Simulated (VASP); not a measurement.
# Ag in VASP: further runs

Runs on Ag. Level: r2SCAN. Tasks: single point.

All numbers are computed with VASP 6.6.1; they aren't measurements. Logs are shortened: lines on timing, memory, paths and dates and some standing lists are left out, and cuts for length are marked.

## (1) The cell of the first run

The structure is cubic, space group Fm-3m (No. 225). Conventional cell: a = 4.250 Å, b = 4.250 Å, c = 4.250 Å, α = 90.00°, β = 90.00°, γ = 90.00°. Within 4.0 Å of Ag (site symmetry m-3m) lie 12 Ag at 3.00 Å.

## (2) Single point, r2SCAN (strain +0.040 along x and y, +0.040 along z)

POSCAR

```
Ag
1.0
    0.0000000000      2.1248240000      2.1248240000
    2.1248240000      0.0000000000      2.1248240000
    2.1248240000      2.1248240000      0.0000000000
Ag
1
Direct
    0.0000000000      0.0000000000      0.0000000000
```

INCAR.step1

```
SYSTEM = Ag
PREC     = Accurate       ! precision mode
ENCUT    = 520            ! plane-wave cutoff, eV
ISMEAR   = 0              ! smearing method
SIGMA    = 0.15           ! smearing width, eV
LREAL    = .False.        ! projectors in reciprocal space
LASPH    = .True.         ! aspherical terms in the spheres
NELM     = 80             ! most SCF steps
NBANDS   = 12             ! bands
GGA      = PE             ! functional
ALGO     = Normal         ! electronic algorithm
EDIFF    = 1E-4           ! SCF threshold, eV
LWAVE    = .True.         ! write WAVECAR
LCHARG   = .False.        ! write CHGCAR
```

INCAR.step2

```
SYSTEM = Ag
PREC     = Accurate       ! precision mode
ENCUT    = 520            ! plane-wave cutoff, eV
EDIFF    = 1E-6           ! SCF threshold, eV
ISMEAR   = 0              ! smearing method
SIGMA    = 0.15           ! smearing width, eV
LREAL    = .False.        ! projectors in reciprocal space
LASPH    = .True.         ! aspherical terms in the spheres
NELM     = 80             ! most SCF steps
ALGO     = Normal         ! electronic algorithm
ISIF     = 2              ! what is computed and relaxed
LWAVE    = .False.        ! write WAVECAR
LCHARG   = .False.        ! write CHGCAR
METAGGA  = R2SCAN         ! meta-GGA
LMIXTAU  = .True.       
NBANDS   = 12             ! bands
ISTART   = 1
```

KPOINTS

```
regular mesh
0
Gamma
  20 20 20
  0 0 0
```

Potentials or basis: VASP PAW PBE potentials, release 64 (Ag).

Command:

```sh
> cat potpaw_PBE.64/Ag/POTCAR > POTCAR
> cp INCAR.step1 INCAR
> mpirun -np 1 vasp_std > vasp.out
> cp INCAR.step2 INCAR
> mpirun -np 1 vasp_std > vasp.out
```

OUTCAR:

```text
SYSTEM = Ag
   PREC = Accurate
   ENCUT = 520
   EDIFF = 1E-6
   ISMEAR = 0
   LREAL = .False.
   LASPH = .True.
   NELM = 80
   ISIF = 2
   METAGGA = R2SCAN
   ISTART = 1

 ion  position               nearest neighbor table
   1  0.000  0.000  0.000-

  LATTYP: Found a face centered cubic cell.
 ALAT       =     4.2496480000

  Lattice vectors:

 A1 = (   0.0000000000,   2.1248240000,   2.1248240000)
 A2 = (   2.1248240000,   0.0000000000,   2.1248240000)
 A3 = (   2.1248240000,   2.1248240000,   0.0000000000)

Analysis of symmetry for initial positions (statically):
=====================================================================
 Subroutine PRICEL returns:
 Original cell was already a primitive cell.

 Routine SETGRP: Setting up the symmetry group for a
 face centered cubic supercell.

 Subroutine GETGRP returns: Found 48 space group operations
 (whereof 48 operations were pure point group operations)
 out of a pool of 48 trial point group operations.

The static configuration has the point symmetry O_h .

Analysis of symmetry for dynamics (positions and initial velocities):
=====================================================================
 Subroutine PRICEL returns:
 Original cell was already a primitive cell.

 Routine SETGRP: Setting up the symmetry group for a
 face centered cubic supercell.

 Subroutine GETGRP returns: Found 48 space group operations
 (whereof 48 operations were pure point group operations)
 out of a pool of 48 trial point group operations.

The dynamic configuration has the point symmetry O_h .

 Subroutine INISYM returns: Found 48 space group operations
 (whereof 48 operations are pure point group operations),
 and found     1 'primitive' translations

----------------------------------------------------------------------------------------

                                     Primitive cell

  volume of cell :      19.1866

  direct lattice vectors                    reciprocal lattice vectors
     0.000000000  2.124824000  2.124824000    -0.235313607  0.235313607  0.235313607
     2.124824000  0.000000000  2.124824000     0.235313607 -0.235313607  0.235313607
     2.124824000  2.124824000  0.000000000     0.235313607  0.235313607 -0.235313607

  length of vectors
     3.004954918  3.004954918  3.004954918     0.407575123  0.407575123  0.407575123

  position of ions in fractional coordinates (direct lattice)
     0.000000000  0.000000000  0.000000000

  ion indices of the primitive-cell ions
   primitive index   ion index
                 1           1

----------------------------------------------------------------------------------------

 KPOINTS: regular mesh

Automatic generation of k-mesh.
 Grid dimensions read from file:
 generate k-points for:   20   20   20

 Generating k-lattice:

  Cartesian coordinates                     Fractional coordinates (reciprocal lattice)
    -0.011765680  0.011765680  0.011765680     0.050000000  0.000000000  0.000000000
     0.011765680 -0.011765680  0.011765680     0.000000000  0.050000000  0.000000000
     0.011765680  0.011765680 -0.011765680     0.000000000  0.000000000  0.050000000

  Length of vectors
     0.020378756  0.020378756  0.020378756

  Shift w.r.t. Gamma in fractional coordinates (k-lattice)
     0.000000000  0.000000000  0.000000000

 Subroutine IBZKPT returns following result:
 ===========================================

 Found    256 irreducible k-points:

 Following reciprocal coordinates:
            Coordinates               Weight
  0.000000  0.000000  0.000000      1.000000
  0.050000  0.000000  0.000000      8.000000
  0.100000  0.000000  0.000000      8.000000
  0.150000  0.000000  0.000000      8.000000
  0.200000  0.000000  0.000000      8.000000
  0.250000  0.000000  0.000000      8.000000
[... 16 lines left out ...]
 -0.400000  0.050000  0.000000     24.000000
 -0.350000  0.050000  0.000000     24.000000
 [... further k-points ...]
   k-points           NKPTS =    256   k-points in BZ     NKDIM =    256   number of bands    NBANDS=     12
   number of dos      NEDOS =    301   number of ions     NIONS =      1
   total plane-waves  NPLWV =  13824
   dimension x,y,z NGX =    24 NGY =   24 NGZ =   24
   dimension x,y,z NGXF=    48 NGYF=   48 NGZF=   48
   ions per type =               1
   NGX,Y,Z   is equivalent  to a cutoff of  13.28, 13.28, 13.28 a.u.
   NGXF,Y,Z  is equivalent  to a cutoff of  26.56, 26.56, 26.56 a.u.
 SYSTEM =  Ag
   PREC   = accura    normal or accurate (medium, high low for compatibility)
   ISTART =      1    job   : 0-new  1-cont  2-samecut
   ICHARG =      0    charge: 1-file 2-atom 10-const
   ISPIN  =      1    spin polarized calculation?
   LNONCOLLINEAR =      F non collinear calculations
   LSORBIT =      F    spin-orbit coupling
   LASPH  =      T    aspherical Exc in radial PAW
   ENCUT  =  520.0 eV  38.22 Ry    6.18 a.u.   5.59  5.59  5.59*2*pi/ulx,y,z
   NELM   =     80;   NELMIN=  2; NELMDL=  0     # of ELM steps
   EDIFF  = 0.1E-05   stopping-criterion for ELM
   LREAL  =      F    real-space projection
   EDIFFG = 0.1E-04   stopping-criterion for IOM
   NSW    =      0    number of steps for IOM
   IBRION =     -1    ionic relax: 0-MD 1-quasi-New 2-CG
   NFREE  =      0    steps in history (QN), initial steepest desc. (CG)
   ISIF   =      2    stress and relaxation
   ISYM   =      2    0-nonsym 1-usesym 2-fastsym
   POTIM  = 0.5000    time-step for ionic-motion
   TEBEG  =    0.0;   TEEND  =   0.0 temperature during run
   PSTRESS=    0.0 pullay stress
   NELECT =      11.0000    total number of electrons
   NUPDOWN=      -1.0000    fix difference up-down
   EMIN   =  10.00;   EMAX   =-10.00  energy-range for DOS
   EFERMI =   0.00;   METHOD = LEGACY
   ISMEAR =     0;   SIGMA  =   0.15  broadening in eV -4-tet -1-fermi 0-gaus
   EFERMI_NEDOS =   21; number of points for ismear=-14 and -15
   IALGO  =     38    algorithm
   IMIX   =      4    mixing-type and parameters
     AMIX     =   0.40;   BMIX     =  1.00
     AMIX_MAG =   1.60;   BMIX_MAG =  1.00
  volume/ion in A,a.u.               =      19.19       129.48
  Fermi-wavevector in a.u.,A,eV,Ry     =   1.360002  2.570030 25.165396  1.849604
  Thomas-Fermi vector in A             =   2.486701
   LORBIT       =      0    0 simple, 1 ext, 2 COOP (PROOUT), +10 PAW based schemes
   METAGGA = R2SCAN    functional components
   LHFCALC =     F    Hartree Fock is set to
   AEXX    =    0.0000 exact exchange contribution
   IVDW    =     0    specifies the selected vdW correction
   LEPSILON=     F    determine dielectric tensor
   LRPA    =     F    only Hartree local field effects (RPA)
 non-spin polarized calculation
 Gauss-broadening in eV      SIGMA  =   0.15
  energy-cutoff  :      520.00
  volume of cell :       19.19
 maximum number of plane-waves:       534
   NGX = 11   NGY = 11   NGZ = 11

 number of electron      11.0000001 magnetization

 Free energy of the ion-electron system (eV)
  ---------------------------------------------------
  ext. energy  EPLUGINS =         0.00000000
  ---------------------------------------------------
  free energy    TOTEN  =       -21.30908784 eV

  energy without entropy =      -21.30657990  energy(sigma->0) =      -21.30783387

 E-fermi :   6.9381     XC(G=0): -12.1677

 val. band max:        6.9115241871   @ k =   0.4500   0.4000   0.0500
 cond. band min:       6.9826776129   @ k =   0.5000   0.0500   0.0000
 fundamental gap:      0.0711534258
 Fermi energy:         6.9380731292

 k-point     1 :       0.0000    0.0000    0.0000
  band No.  band energies     occupation
      1      -0.1943      2.00000
      2       2.1629      2.00000
      3       2.1629      2.00000
      4       2.1629      2.00000
      5       3.0059      2.00000
      6       3.0059      2.00000
      7      23.2158      0.00000
      8      26.2021      0.00000
      9      26.2022      0.00000
     10      26.2022      0.00000
     11      30.9091      0.00000
     12      31.2756      0.00000

 k-point     2 :       0.0500    0.0000    0.0000
  band No.  band energies     occupation
      1      -0.1206      2.00000
      2       2.1486      2.00000
      3       2.1814      2.00000
      4       2.1814      2.00000
      5       2.9993      2.00000
      6       2.9993      2.00000
      7      23.1952      0.00000
      8      25.4707      0.00000
      9      26.1989      0.00000
     10      26.1989      0.00000
     11      30.7836      0.00000
     12      31.2576      0.00000

 k-point     3 :       0.1000    0.0000    0.0000
  band No.  band energies     occupation
      1       0.0934      2.00000
      2       2.1154      2.00000
      3       2.2310      2.00000
      4       2.2310      2.00000
      5       2.9851      2.00000
      6       2.9851      2.00000
      7      22.8141      0.00000
      8      24.3090      0.00000
      9      26.1797      0.00000
     10      26.1797      0.00000
     11      30.1190      0.00000
     12      31.1421      0.00000

 k-point     4 :       0.1500    0.0000    0.0000
  band No.  band energies     occupation
      1       0.4191      2.00000
      2       2.0986      2.00000
      3       2.2923      2.00000
      4       2.2923      2.00000
      5       2.9821      2.00000
      6       2.9821      2.00000
      7      21.3568      0.00000
      8      23.9746      0.00000
      9      26.1169      0.00000
     10      26.1169      0.00000
     11      29.5076      0.00000
     12      30.8027      0.00000

 k-point     5 :       0.2000    0.0000    0.0000
  band No.  band energies     occupation
      1       0.7724      2.00000
      2       2.1912      2.00000
      3       2.3329      2.00000
      4       2.3329      2.00000
      5       3.0203      2.00000
      6       3.0203      2.00000
      7      19.4790      0.00000
      8      23.8780      0.00000
      9      25.9717      0.00000
     10      25.9718      0.00000
     11      29.2188      0.00000
     12      30.2658      0.00000
[... 228 lines left out ...]
      1       0.9167      2.00000
      2       2.1231      2.00000
      3       2.1771      2.00000
      4       3.5515      2.00000
      5       3.6718      2.00000
      6       6.9827      0.67409
      7      10.0908      0.00000
      8      22.3436      0.00000
      9      23.7750      0.00000
     10      23.8800      0.00000
     11      29.1273      0.00000
     12      29.1796      0.00000

 k-point    22 :      -0.4500    0.0500    0.0000
  band No.  band energies     occupation
      1       0.9224      2.00000
      2       2.1310      2.00000
      3       2.1768      2.00000
      4       3.5684      2.00000
      5       3.6302      2.00000
      6       6.7727      1.88099
      7      10.3458      0.00000
      8      22.3187      0.00000
      9      23.6214      0.00000
     10      24.1833      0.00000
     11      28.9820      0.00000
     12      29.2523      0.00000

 k-point    23 :      -0.4000    0.0500    0.0000
  band No.  band energies     occupation
      1       0.9580      2.00000
      2       2.1616      2.00000
      3       2.1994      2.00000
      4       3.5084      2.00000
      5       3.5296      2.00000
      6       5.7862      2.00000
      7      11.6406      0.00000
      8      22.3885      0.00000
      9      23.6837      0.00000
     10      24.6786      0.00000
     11      28.8648      0.00000
     12      29.2875      0.00000

 k-point    24 :      -0.3500    0.0500    0.0000
  band No.  band energies     occupation
      1       1.0147      2.00000
      2       2.2091      2.00000
      3       2.2417      2.00000
      4       3.3658      2.00000
      5       3.3844      2.00000
      6       4.7370      2.00000
      7      13.2777      0.00000
      8      22.5403      0.00000
      9      23.9413      0.00000
     10      25.3425      0.00000
     11      28.7781      0.00000
     12      29.2141      0.00000

 [... further k-points ...]

------------------------ aborting loop because EDIFF is reached ----------------------------------------

  FORCE on cell =-STRESS in cart. coord.  units (eV):
  Direction    XX          YY          ZZ          XY          YZ          ZX
  --------------------------------------------------------------------------------------
  -------------------------------------------------------------------------------------
  Total       -0.9578615     -0.9578615     -0.9578615     -0.0000000      0.0000000     -0.0000000
  in kB      -79.9860837    -79.9860837    -79.9860837     -0.0000000      0.0000000     -0.0000000
  external PRESSURE =     -79.9860837 kB  Pullay stress =       0.0000000 kB

 VOLUME and BASIS-vectors are now :
 -----------------------------------------------------------------------------
  energy-cutoff  :      520.00
  volume of cell :       19.19
      direct lattice vectors                 reciprocal lattice vectors
     0.000000000  2.124824000  2.124824000    -0.235313607  0.235313607  0.235313607
     2.124824000  0.000000000  2.124824000     0.235313607 -0.235313607  0.235313607
     2.124824000  2.124824000  0.000000000     0.235313607  0.235313607 -0.235313607

 POSITION                                       TOTAL-FORCE (eV/Angst)
 -----------------------------------------------------------------------------------
      0.00000      0.00000      0.00000         0.000000      0.000000      0.000000
 -----------------------------------------------------------------------------------
    total drift:                               -0.000000      0.000000      0.000000

  FREE ENERGIE OF THE ION-ELECTRON SYSTEM (eV)
  ---------------------------------------------------
  free  energy   TOTEN  =       -21.3090878417 eV

  energy  without entropy=      -21.3065799031  energy(sigma->0) =      -21.30783387
```

It took 85 s on 1 thread of Intel Xeon Platinum 8488C (Sapphire Rapids), shared host; peak memory 0.19 GiB.

What came out:

```
Free energy            : -21.3091 eV
Pressure               : -8.0 GPa
Band gap on the k mesh : zero (an odd number of electrons rules out a gap without spin polarisation)
```

Caveat: the cell differs from its parent crystal (strain +0.040 along x and y, +0.040 along z); the cell stands under tension; the PAW data sets were made with another functional, which shifts forces and pressure a little.

## (3) Single point, r2SCAN (strain +0.080 along x and y, +0.080 along z)

POSCAR

```
Ag
1.0
    0.0000000000      2.2065480000      2.2065480000
    2.2065480000      0.0000000000      2.2065480000
    2.2065480000      2.2065480000      0.0000000000
Ag
1
Direct
    0.0000000000      0.0000000000      0.0000000000
```

INCAR.step1

```
PREC = Accurate
ENCUT = 520
ISMEAR = 0
SIGMA = 0.15
LREAL = False
LASPH = True
NELM = 80
NBANDS = 12
GGA = PE
ALGO = Normal
EDIFF = 1E-4
LWAVE = True
LCHARG = False
```

INCAR.step2

```
PREC = Accurate
ENCUT = 520
EDIFF = 1E-7
ISMEAR = 0
SIGMA = 0.15
LREAL = False
LASPH = True
NELM = 80
ALGO = Normal
ISIF = 2
LWAVE = False
LCHARG = True
METAGGA = R2SCAN
LMIXTAU = True
LELF = True
LVHAR = True
NBANDS = 12
ISTART = 1
```

KPOINTS

```
regular mesh
0
Gamma
  20 20 20
```

Potentials or basis: VASP PAW PBE potentials, release 64 (Ag).

Command:

```sh
> cat potpaw_PBE.64/Ag/POTCAR > POTCAR
> cp INCAR.step1 INCAR
> mpirun -np 1 vasp_std > vasp.out
> cp INCAR.step2 INCAR
> mpirun -np 1 vasp_std > vasp.out
```

Wall time 1.8 min (1 thread of Intel Xeon Platinum 8488C (Sapphire Rapids), shared host); peak memory 0.19 GiB.

Results (log left out):

```
Free energy            : -21.1607 eV
Pressure               : -12.1 GPa
Band gap on the k mesh : zero (an odd number of electrons rules out a gap without spin polarisation)
```

Levels at points of the mesh, in eV from the Fermi level:
```
           k point  band 2  band 3  band 4  band 5  band 6  band 7  band 8  band 9  band 10  band 11
(0.00, 0.00, 0.00)   -4.51   -4.51   -4.51   -3.83   -3.83   15.82   18.11   18.11    18.11    22.52
(0.50, 0.00, 0.00)   -4.52   -4.52   -3.28   -3.28    0.18    2.47   15.04   16.01    16.01    20.30
(0.50, 0.50, 0.00)   -5.52   -3.31   -3.14   -3.14    1.85    5.22    9.81    9.81    14.90    15.01
```

Caveat: the cell differs from its parent crystal (strain +0.080 along x and y, +0.080 along z); the cell stands under tension; the PAW data sets were made with another functional, which shifts forces and pressure a little.

(Continued in part 2 of 2.)

The gap in the log of VASP goes by the Fermi energy; the results here count the filled bands.